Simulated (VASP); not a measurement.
Set up this calculation in VASP 6.6.1, as the native input.

| Property | Result |
| --- | --- |
| Task | single point |
| Functional | r2SCAN |
| Potentials or basis | VASP PAW PBE potentials, release 64 (Ga_d, P) |
| Cutoff | 550 eV |
| k mesh | 8 × 8 × 8 |
| Occupations | gaussian, width 0.02 eV |
| Spin | no spin polarisation |
| Dipole correction | no |
| Further INCAR settings | ALGO = Normal; EDIFF = 1e-06; NBANDS = 16 |

The system is GaP.

```
Ga P
1.0
     0.00000    2.72558    2.72558
     2.72558    0.00000    2.72558
     2.72558    2.72558    0.00000
Ga P
1 1
Direct
  0.00000 0.00000 0.00000
  0.25000 0.25000 0.25000
```

The input as run:

POSCAR

```
GaP
1.0
    0.0000000000      2.7255759035      2.7255759035
    2.7255759035      0.0000000000      2.7255759035
    2.7255759035      2.7255759035      0.0000000000
Ga P
1 1
Direct
    0.0000000000      0.0000000000      0.0000000000
    0.2500000000      0.2500000000      0.2500000000
```

INCAR.step1

```
ALGO = Normal
EDIFF = 1E-5
ENCUT = 550
GGA = PE
GGA_COMPAT = F
ISMEAR = 0
LASPH = T
LCHARG = F
LREAL = F
LWAVE = T
NBANDS = 16
NELM = 120
PREC = Accurate
SIGMA = 0.02
```

INCAR.step2

```
ALGO = Normal
EDIFF = 1E-6
ENCUT = 550
GGA_COMPAT = F
ISIF = 2
ISMEAR = 0
ISTART = 1
LASPH = T
LCHARG = F
LMIXTAU = T
LREAL = F
LWAVE = F
METAGGA = R2SCAN
NBANDS = 16
NELM = 120
PREC = Accurate
SIGMA = 0.02
```

KPOINTS

```
k-points
0
Gamma
  8 8 8
```

Potentials or basis: VASP PAW PBE potentials, release 64 (Ga_d, P).

The run is started by

```console
$ cat potpaw_PBE.64/Ga_d/POTCAR potpaw_PBE.64/P/POTCAR > POTCAR
$ cp INCAR.step1 INCAR
$ mpirun -np 1 vasp_std > vasp.out
$ cp INCAR.step2 INCAR
$ mpirun -np 1 vasp_std > vasp.out
```

It gave:

The pressure is -0.1 GPa and the band gap on the k mesh is 1.90 eV (least direct gap 2.34 eV).

Caveat: the PAW data sets were made with another functional, which shifts forces and pressure a little.

It took 100 s on 1 thread of Intel(R) Xeon(R) Processor (Emerald Rapids) (shared host), peak memory 0.18 GiB.
